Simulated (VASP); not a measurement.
Runs of VASP 6.6.1 on BN. The structure is that of space group R3m (No. 160), or close to it. The cells are those of the table. 

| task | level | potentials or basis | cell | k mesh | cutoff (eV) | smearing | gap on the mesh (eV) | pressure (GPa) | relaxed volume (Å³/atom) | largest force (eV/Å) |
| --- | --- | --- | --- | --- | --- | --- | --- | --- | --- | --- |
| dielectric tensor | PBE | VASP PAW PBE potentials, release 64 (B, N) | a = 3.559 Å, angles 41.1°, 2 atoms | 10 × 10 × 10 | 520 | gaussian 0.01 eV | 4.14 | - | - | - |
| relaxation of cell and atoms | PBE+D4 | VASP PAW PBE potentials, release 64 (B, N) | relaxed from a = 3.602 Å, angles 40.7°, 2 atoms | 10 × 10 × 10 | 600 | fermi-dirac 0.02 eV | 4.12 | 0.0 | 8.81 | - |
| relaxation of cell and atoms | r2SCAN+rVV10 | VASP PAW PBE potentials, release 64 (B, N) | relaxed from a = 3.602 Å, angles 40.7°, 2 atoms | 10 × 10 × 10 | 600 | fermi-dirac 0.02 eV | 4.63 | 0.0 | 8.77 | - |
| single point | r2SCAN+rVV10 | VASP PAW PBE potentials, release 64 (B, N) | a = 3.559 Å, angles 41.1°, 2 atoms | 10 × 10 × 10 | 520 | fermi-dirac 0.02 eV | 4.65 | 0.4 | - | - |
| single point | LDA | VASP PAW LDA potentials, release 64 (B, N) | a = 3.559 Å, angles 41.1°, 2 atoms | 12 × 12 × 12 | 520 | gaussian 0.01 eV | 4.02 | -3.1 | - | 0.01 |
| single point | r2SCAN | VASP PAW PBE potentials, release 64 (B, N) | a = 3.559 Å, angles 41.1°, 2 atoms | 12 × 12 × 12 | 520 | gaussian 0.01 eV | 4.76 | 1.1 | - | - |
| single point | PBE | VASP PAW PBE potentials, release 64 (B, N) | a = 3.559 Å, angles 41.1°, 2 atoms | 12 × 12 × 12 | 520 | fermi-dirac 0.02 eV | (a) | 4.7 | - | 0.01 |
| single point | PBE+D4 | VASP PAW PBE potentials, release 64 (B, N) | a = 3.571 Å, angles 41.1°, 2 atoms | 10 × 10 × 10 | 520 | fermi-dirac 0.02 eV | 4.14 | 0.1 | - | - |
| relaxation of cell and atoms | PBE+D3(BJ) | VASP PAW PBE potentials, release 64 (B, N) | relaxed from a = 3.669 Å, angles 39.9°, 2 atoms | 10 × 10 × 10 | 600 | fermi-dirac 0.02 eV | 4.14 | -0.1 | 8.88 | - |
| single point | PBE+D3(BJ) | VASP PAW PBE potentials, release 64 (B, N) | a = 3.602 Å, angles 40.7°, 2 atoms | 10 × 10 × 10 | 520 | fermi-dirac 0.02 eV | (b) | 0.1 | - | - |
| dielectric tensor | r2SCAN | VASP PAW PBE potentials, release 64 (B, N) | a = 3.559 Å, angles 41.1°, 2 atoms | 10 × 10 × 10 | 520 | gaussian 0.01 eV | (c) | - | - | - |

Alike in all rows: no spin polarisation.

Question: Estimate the missing entries.

Answer: (a) 4.22; (b) 4.17; (c) 4.69.

Caveats: the PAW data sets were made with another functional, which shifts forces and pressure a little (at least some runs); the cell stands under tension (at least some runs); the cell stands under pressure (at least some runs).

A k mesh can miss the band edges.

Run times: 11 timed runs behind this (inputs of 2 atoms) needed 15 s to 25 min of wall time each (median 86 s), on one MPI rank of Intel Xeon 6975P-C (Granite Rapids). Of these: PBE+D4 single point, 15 s; PBE+D3(BJ) single point, 17 s; PBE single point, 22 s; PBE+D4 cell relaxation, 77 s; PBE+D3(BJ) cell relaxation, 86 s; r2SCAN single point, 1.9 min. Launch command: `mpirun -np 1 vasp_std > vasp.out`. Each time covers all that its run computed. The hosts were shared with other jobs.
